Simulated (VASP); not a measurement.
# BeS (R3m) in VASP: G0W0 quasiparticle levels with PBEsol

Aim: the G0W0 quasiparticle levels of BeS with PBEsol.

Everything below comes from runs of VASP 6.6.1. Logs are shortened: lines on timing, memory, paths and dates and some standing lists are left out, and cuts for length are marked.

**1. The cell of the first run**

It takes space group R3m (No. 160, trigonal). The conventional cell has a = 3.455 Å, b = 3.455 Å, c = 8.346 Å, α = 90.00°, β = 90.00°, γ = 120.00°. Be (site symmetry 3m) has 4 S at 2.09 to 2.11 Å within 2.8 Å. Within 2.8 Å of S (site symmetry 3m) lie 4 Be at 2.09 to 2.11 Å.

**2. G0W0 quasiparticle levels, PBEsol**

The input, POSCAR:

```
BeS
1.0
   -0.0225586397      2.4204956095      2.4204956095
    2.4204956095     -0.0225586397      2.4204956095
    2.4204956095      2.4204956095     -0.0225586397
Be S
1 1
Direct
   -0.0005082522     -0.0005082522     -0.0005082522
    0.2505082522      0.2505082522      0.2505082522
```

The input, INCAR.step1:

```
PREC = Accurate
ENCUT = 500
EDIFF = 1E-8
ISMEAR = 0
SIGMA = 0.01
LREAL = False
LASPH = True
NELM = 100
ALGO = Normal
LWAVE = True
LCHARG = False
GGA = PS
```

The input, INCAR.step2:

```
PREC = Accurate
ENCUT = 500
EDIFF = 1E-8
ISMEAR = 0
SIGMA = 0.01
LREAL = False
LASPH = True
NELM = 1
ALGO = Exact
LWAVE = True
LCHARG = False
GGA = PS
NBANDS = 69
LOPTICS = True
ISTART = 1
```

The input, INCAR.step3:

```
PREC = Accurate
ENCUT = 500
EDIFF = 1E-8
ISMEAR = 0
SIGMA = 0.01
LREAL = False
LASPH = True
ALGO = EVGW0
LWAVE = False
LCHARG = False
GGA = PS
NELMGW = 1
NBANDS = 69
ENCUTGW = 100.0
NOMEGA = 48
PRECFOCK = Fast
ISTART = 1
NBANDSGW = 12
```

The input, KPOINTS:

```
regular mesh
0
Gamma
  6 6 6
```

Potentials or basis: VASP PAW PBE potentials, release 64 (Be_GW, S_GW).

Command:

```bash
cat potpaw_PBE.64/Be_GW/POTCAR potpaw_PBE.64/S_GW/POTCAR > POTCAR
cp INCAR.step1 INCAR
mpirun -np 1 vasp_std > vasp.out
cp INCAR.step2 INCAR
mpirun -np 1 vasp_std > vasp.out
cp INCAR.step3 INCAR
mpirun -np 1 vasp_std > vasp.out
```

OUTCAR:

```text
PREC = Accurate
   ENCUT = 500
   EDIFF = 1E-8
   ISMEAR = 0
   LREAL = False
   LASPH = True
   GGA = PS
   NELMGW = 1
   ENCUTGW = 100.0
   PRECFOCK = Fast
   ISTART = 1

 ion  position               nearest neighbor table
   1  0.999  0.999  0.999-   2 2.09   2 2.11   2 2.11   2 2.11
   2  0.251  0.251  0.251-   1 2.09   1 2.11   1 2.11   1 2.11

  LATTYP: Found a trigonal (rhomboedric) cell.
 ALAT       =     3.4231720499
 COS(alpha) =     0.4906588476

  Lattice vectors:

 A1 = (  -0.0225586397,   2.4204956095,   2.4204956095)
 A2 = (   2.4204956095,  -0.0225586397,   2.4204956095)
 A3 = (   2.4204956095,   2.4204956095,  -0.0225586397)

Analysis of symmetry for initial positions (statically):
=====================================================================
 Subroutine PRICEL returns:
 Original cell was already a primitive cell.

 Routine SETGRP: Setting up the symmetry group for a
 trigonal (rhombohedral) supercell.

 Subroutine GETGRP returns: Found  6 space group operations
 (whereof  6 operations were pure point group operations)
 out of a pool of 12 trial point group operations.

The static configuration has the point symmetry C_3v.

Analysis of symmetry for dynamics (positions and initial velocities):
=====================================================================
 Subroutine PRICEL returns:
 Original cell was already a primitive cell.

 Routine SETGRP: Setting up the symmetry group for a
 trigonal (rhombohedral) supercell.

 Subroutine GETGRP returns: Found  6 space group operations
 (whereof  6 operations were pure point group operations)
 out of a pool of 12 trial point group operations.

The dynamic configuration has the point symmetry C_3v.

 Subroutine INISYM returns: Found  6 space group operations
 (whereof  6 operations are pure point group operations),
 and found     1 'primitive' translations
[... 90 lines left out ...]
   LNONCOLLINEAR =      F non collinear calculations
   LSORBIT =      F    spin-orbit coupling
   LASPH  =      T    aspherical Exc in radial PAW
   ENCUT  =  500.0 eV  36.75 Ry    6.06 a.u.   6.24  6.24  6.24*2*pi/ulx,y,z
   NELM   =     60;   NELMIN=  2; NELMDL=  0     # of ELM steps
   EDIFF  = 0.1E-07   stopping-criterion for ELM
   LREAL  =      F    real-space projection
   EDIFFG = 0.1E-06   stopping-criterion for IOM
   NSW    =      0    number of steps for IOM
   IBRION =     -1    ionic relax: 0-MD 1-quasi-New 2-CG
   NFREE  =      0    steps in history (QN), initial steepest desc. (CG)
   ISIF   =      0    stress and relaxation
   ISYM   =      3    0-nonsym 1-usesym 2-fastsym
   POTIM  = 0.5000    time-step for ionic-motion
   TEBEG  =    0.0;   TEEND  =   0.0 temperature during run
   PSTRESS=    0.0 pullay stress
   NELECT =       8.0000    total number of electrons
   NUPDOWN=      -1.0000    fix difference up-down
   EMIN   =  10.00;   EMAX   =-10.00  energy-range for DOS
   EFERMI =   0.00;   METHOD = LEGACY
   ISMEAR =     0;   SIGMA  =   0.01  broadening in eV -4-tet -1-fermi 0-gaus
   EFERMI_NEDOS =   21; number of points for ismear=-14 and -15
   IALGO  =     38    algorithm
   IMIX   =      4    mixing-type and parameters
     AMIX     =   0.40;   BMIX     =  1.00
     AMIX_MAG =   1.60;   BMIX_MAG =  1.00
  volume/ion in A,a.u.               =      14.38        97.04
  Fermi-wavevector in a.u.,A,eV,Ry     =   1.068680  2.019511 15.538886  1.142076
  Thomas-Fermi vector in A             =   2.204335
   LORBIT       =      0    0 simple, 1 ext, 2 COOP (PROOUT), +10 PAW based schemes
   GGA     = PS    functional components
   LHFCALC =     T    Hartree Fock is set to
   PRECFOCK=fast      Normal, Fast or Accurate (Low or Medium for compatibility)
   ENCUT4O =  -1.0   cutoff for four orbital integrals eV
   NKREDX  =     1    reduce k-point grid by
   NKREDY  =     1    reduce k-point grid by
   NKREDZ  =     1    reduce k-point grid by
   AEXX    =    1.0000 exact exchange contribution
   HFSCREEN=    0.0000 screening length (either q_TF or 0.3 A-1)
   HFSCREENC=   0.0000 screening length for correlation (either q_TF or 0.3 A-1)
   ENCUTFOCK=  -1.0 apply spherical cutoff to Coloumb kernel
   IVDW    =     0    specifies the selected vdW correction
   LEPSILON=     F    determine dielectric tensor
   LRPA    =     F    only Hartree local field effects (RPA)
   LRPAFORCE           =     F    calculate RPA forces
   ENCUTGW             = 100.0    cutoff for response function in eV
   ENCUTGWSOFT         =  80.0    soft cutoff for Coulomb kernel in GW response function in eV
   ENCUTLF             =  -1.0    cutoff for local field effects
   NELMGW              =     1    number of iterations in solving QP/BSE equation
   NELMHF              =     1    number of iterations in the inner HF iteration
   NKREDLFX            =     1    NKREDLFY  =   1   NKREDLFZ  =   1
 non-spin polarized calculation
 Gauss-broadening in eV      SIGMA  =   0.01
  energy-cutoff  :      500.00
  volume of cell :       28.76
 maximum number of plane-waves:       745
 NGX is ok and might be reduce to    28
  NGX = 14; NGY = 14; NGZ = 14
   NGX = 13   NGY = 13   NGZ = 13
 maximum number of plane-waves:        72
 NGX is ok and might be reduce to    14

 QP shifts <psi_nk| G(iteration)W_0 |psi_nk>: iteration 1
 for sc-GW calculations column KS-energies equals QP-energies in previous step
 and V_xc(KS)=  KS-energies - (<T + V_ion + V_H > + <T+V_H+V_ion>^1  + <V_x>^1)

 k-point   1 :       0.0000    0.0000    0.0000
  band No.  KS-energies  QP-energies   sigma(KS)   V_xc(KS)     V^pw_x(r,r')   Z            occupation Imag(sigma)

      1      -9.9877     -10.7973     -13.8790     -12.7603     -21.2823       0.7238       2.0000       1.5311
      2       3.6432       2.8844     -14.6030     -13.6390     -16.3792       0.7871       2.0000       0.0642
      3       3.6432       2.8844     -14.6030     -13.6390     -16.3792       0.7871       2.0000       0.0642
      4       3.7445       2.9911     -14.6440     -13.6871     -16.4195       0.7873       2.0000       0.0640
      5       9.1980      10.0349      -9.5302     -10.5810      -5.3221       0.7964       0.0000      -0.0894
      6       9.1980      10.0349      -9.5302     -10.5810      -5.3221       0.7964       0.0000      -0.0894
      7       9.1980      10.0349      -9.5302     -10.5810      -5.3221       0.7964       0.0000      -0.0894
      8       9.4976      10.3196      -9.6189     -10.6524      -5.3350       0.7954       0.0000      -0.0923
      9      16.2448      17.2288     -10.2176     -11.4939      -4.9583       0.7710       0.0000      -0.2325
     10      16.2448      17.2288     -10.2176     -11.4939      -4.9583       0.7710       0.0000      -0.2325
     11      18.3104      18.5591      -8.4484      -8.7769      -2.3573       0.7572       0.0000      -0.4775
     12      19.9634      20.4052      -8.3623      -8.9173      -2.2771       0.7960       0.0000      -0.7069
[... 356 lines left out ...]
      1      -7.7931      -8.3843     -14.6610     -13.8390     -21.5177       0.7192       2.0000       1.0790
      2      -0.9303      -2.0245     -13.2844     -11.8135     -16.5103       0.7439       2.0000       0.1450
      3       0.2428      -0.7474     -13.3651     -12.0635     -16.0629       0.7608       2.0000       0.1083
      4       0.4687      -0.4668     -13.0989     -11.8766     -15.6097       0.7654       2.0000       0.1001
      5       8.6553       9.2958      -9.3694     -10.1665      -5.3727       0.8035       0.0000      -0.0876
      6      10.2139      10.9780      -9.5321     -10.4933      -5.2087       0.7950       0.0000      -0.0992
      7      13.5117      14.3624      -9.7722     -10.8882      -4.4412       0.7622       0.0000      -0.1811
      8      14.0302      14.9686     -10.3065     -11.5474      -4.9436       0.7562       0.0000      -0.1851
      9      17.8519      18.8879     -10.4976     -11.8727      -4.4659       0.7535       0.0000      -0.4052
     10      17.9491      18.7623     -10.5417     -11.6375      -4.2490       0.7421       0.0000      -0.4649
     11      20.3383      21.3804     -10.4142     -11.7867      -3.9979       0.7592       0.0000      -0.5975
     12      21.7495      22.4916     -10.0590     -11.0052      -3.6641       0.7843       0.0000      -0.8407

 [... further k-points ...]
```

Wall time 11 min (1 thread of Intel Xeon 8259CL, shared host); peak memory 0.48 GiB.

What came out:

* Quasiparticle gap: 4.18 eV
* Least direct quasiparticle gap: 7.01 eV
* Band gap of the starting levels on the mesh: 2.87 eV
* Least direct gap of the starting levels on the mesh: 5.45 eV

Caveat: the k points lie up to 0.37 Å⁻¹ apart; bands, screening cutoff and mesh are small and nothing is extrapolated, so the quasiparticle values aren't converged.
